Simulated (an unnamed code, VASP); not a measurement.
**InGa3P4: VASP beside the unnamed code**

```
In Ga P
1.0
     3.84904    0.00000    0.00000
     0.00000    3.84904    0.00000
     0.00000    0.00000   10.88674
In Ga P
1 3 4
Direct
  0.50000 0.50000 0.50000
  0.00000 0.00000 0.75000
  0.00000 0.00000 0.25000
  0.50000 0.50000 0.00000
  0.00000 0.00000 0.50000
  0.50000 0.50000 0.25000
  0.00000 0.00000 0.00000
  0.50000 0.50000 0.75000
```

Alike in both runs: task relaxation of cell and atoms; functional PBE; k mesh 4 × 4 × 2; occupations gaussian, width 0.1 eV; no spin polarisation.

```csv
,VASP,unnamed code
version,VASP 6.6.1,unnamed code
potentials or method,"VASP PAW PBE potentials, release 64 (In_d, Ga_d, P)","scalar-relativistic, plane waves, PAW"
plane-wave cutoff (eV),600,420
valence electrons in the cell,72,72
```

|  | VASP | unnamed code | unnamed code less VASP |
| --- | --- | --- | --- |
| gap on the k mesh at the Fermi level, each at its own relaxed structure (eV) | none | none | - |
| relaxed volume (Å³/atom) | 18.49 | 18.48 | -0.009 |
| relaxed length of the cell vector where the two differ most in proportion (Å) | 10.170 | 10.153 | -0.0176 |

A gap of «none» marks a metal or a gap that the smearing closes.

The k mesh is coarse, so the values compare programs but aren't converged.

Time and hardware:

|  | VASP | unnamed code |
| --- | --- | --- |
| wall time | not given | 92 s |
| run on | 1 core | 1 thread |
| processor | Intel Xeon 6975P-C (Granite Rapids) | Intel Xeon at 2.5 GHz (Skylake/Cascade Lake) |
| launch command | `mpirun -np 1 vasp_std > vasp.out` | `dft run input.yaml --threads 1 --pin off --max-ram 2560MiB --backend cpu --events-out ev --progress --plain --runs-dir out` |

Each run was timed once on a shared host, so it is rough. The unnamed code's time covers its whole relaxation, of 6 steps. The unnamed code was a development build. These times show the scale of the cost.
